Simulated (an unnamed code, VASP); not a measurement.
## Ga4AsP3 in VASP and in the unnamed code

The input POSCAR:

```
Ga4AsP3
1.0
    3.8791059595      0.0000000000      0.0000000000
   -1.9395529798      3.3594043049      0.0000000000
    0.0000000000      0.0000000000     12.8007804358
P As Ga
3 1 4
Direct
    0.6666666667      0.3333333333     -0.0033836958
    0.6666666667      0.3333333333      0.5030265244
    0.3333333333      0.6666666667      0.7497448543
    0.3333333333      0.6666666667      0.2492323969
    0.6666666667      0.3333333333      0.8112019483
    0.6666666667      0.3333333333      0.3182382251
    0.3333333333      0.6666666667      0.5644023799
    0.3333333333      0.6666666667      0.0575373670
```

The input INCAR.step1:

```
PREC = Accurate
ENCUT = 520
ISMEAR = 0
SIGMA = 0.01
LREAL = F
LASPH = T
NELM = 60
NBANDS = 46
GGA = PE
ALGO = Normal
EDIFF = 1E-4
LWAVE = T
LCHARG = F
```

The input INCAR.step2:

```
PREC = Accurate
ENCUT = 520
EDIFF = 1E-6
ISMEAR = 0
SIGMA = 0.01
LREAL = F
LASPH = T
NELM = 60
ALGO = Normal
ISIF = 2
LWAVE = F
LCHARG = F
METAGGA = R2SCAN
LMIXTAU = T
NBANDS = 46
ISTART = 1
```

File KPOINTS:

```
regular mesh
0
Gamma
  12 12 2
```

Input for the unnamed code:

```yaml
crystal:
  lattice:
    - [3.8791059595, 0.0, 0.0]
    - [-1.9395529798, 3.3594043049, 0.0]
    - [0.0, 0.0, 12.8007804358]
  atoms:
    - { symbol: P, position: [0.6666666667, 0.3333333333, -0.0033836958] }
    - { symbol: P, position: [0.6666666667, 0.3333333333, 0.5030265244] }
    - { symbol: P, position: [0.3333333333, 0.6666666667, 0.7497448543] }
    - { symbol: As, position: [0.3333333333, 0.6666666667, 0.2492323969] }
    - { symbol: Ga, position: [0.6666666667, 0.3333333333, 0.8112019483] }
    - { symbol: Ga, position: [0.6666666667, 0.3333333333, 0.3182382251] }
    - { symbol: Ga, position: [0.3333333333, 0.6666666667, 0.5644023799] }
    - { symbol: Ga, position: [0.3333333333, 0.6666666667, 0.057537367] }
kpoints:
  mp_grid: { grid: [12, 12, 2] }
  band_path:
    path:
      - [0.0, 0.0, 0.0]
      - [0.5, 0.0, 0.0]
      - [0.3333333333, 0.3333333333, 0.0]
      - [0.0, 0.0, 0.5]
      - [0.5, 0.0, 0.5]
      - [0.3333333333, 0.3333333333, 0.5]
    npoints: 1
hamiltonian:
  xc: r2scan
scf:
  occupations: { method: fixed }
  n_extra_bands: 6
output:
  forces: true
  stress: true
  eigenvalues: true
  write_density: true
  write_potential: true
  elf: true
  volumetric_format: npy
```

Alike in both runs: task single point; functional r2SCAN; k mesh 12 × 12 × 2; no spin polarisation.

|  | VASP | unnamed code |
| --- | --- | --- |
| version | VASP 6.6.1 | unnamed code |
| potentials or method | VASP PAW PBE potentials, release 64 (P, As, Ga_d) | plane waves, PAW |
| plane-wave cutoff (eV) | 520 | 500 |
| occupations | gaussian, width 0.01 eV | fixed |
| valence electrons in the cell | 72 | 82 |

|  | VASP | unnamed code | unnamed code less VASP |
| --- | --- | --- | --- |
| gap on the k mesh at the Fermi level (eV) | 1.39 | 1.40 | +0.008 |
| pressure (GPa) | 0.0 | 0.0 | 0.00 |
| rms of the force components (eV/Å) | 0.005 | 0.001 | -0.0047 |

VASP's potentials were made for PBE, not for r2SCAN. Atom by atom the forces differ by 0.006 eV/Å (rms over components). VASP's potentials hold 72 valence electrons a cell and the unnamed code's 82, so a difference there can come from the potentials and not from the codes.

How long it took:

|  | VASP | unnamed code |
| --- | --- | --- |
| wall time | not given | 24 s |
| run on | 1 core | 4 threads |
| processor | virtual AMD Turin | AMD EPYC 7R43 (Zen 3) |
| launch command | `mpirun -np 1 vasp_std > vasp.out` | `dft run input.yaml --threads 4 --pin off --max-ram 6451MiB --backend cpu --events-out ev --progress --plain --runs-dir out` |

Each time is that of a single run on a shared host, so it is rough. A time includes anything else that the run computed. The unnamed code was a development build. These times show the scale of the cost.
